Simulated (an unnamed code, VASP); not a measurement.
## Two plane-wave programs on ZnS

```
Zn S
1.0
     0.00000    2.65056    2.70465
     2.65056    0.00000    2.70465
     2.65056    2.65056    0.00000
Zn S
1 1
Direct
  0.00000 0.00000 0.00000
  0.75000 0.75000 0.75000
```

Change from the starting cell: equal xx and yy strain of -2 %, PAW files.

Alike in both runs: task electric field gradients; functional PBEsol; k mesh 8 × 8 × 8; occupations fermi-dirac, width 0.01 eV; no spin polarisation.

```csv
,VASP,unnamed code
version,VASP 6.6.1,unnamed code
potentials or method,"VASP PAW PBE potentials, release 64 (Zn, S)","PAW with the unnamed code's default frozen-core files, scalar-relativistic"
plane-wave cutoff (eV),400,420
valence electrons in the cell,18,18
```

VASP gave:

- gap on the k mesh at the Fermi level (eV): 2.11
- pressure (GPa): 0.8
- traceless stress, the component that is largest in VASP (GPa): -0.58
- size of Vzz on the site where it differs most (V/Å²): 4.2

Problem. Which values does the unnamed code return?

Solution. gap on the k mesh at the Fermi level (eV): 2.11; pressure (GPa): 0.9; traceless stress, the component that is largest in VASP (GPa): -0.59; size of Vzz on the site where it differs most (V/Å²): 4.3.

VASP's potentials were made for PBE, not for PBEsol. The functional is the same, so the differences come from potentials, cutoffs and numerics.

Cost of the runs:

- unnamed code: 3.7 s of wall time on 1 thread of an Arm Neoverse V2, started by `dft run input.yaml --threads 1 --pin off --max-ram 3072MiB --backend cpu --events-out ev --progress --plain --runs-dir out`.

Each time is that of a single run on a shared host, so it is rough. A run may also have computed things that aren't shown. The unnamed code was a development build.
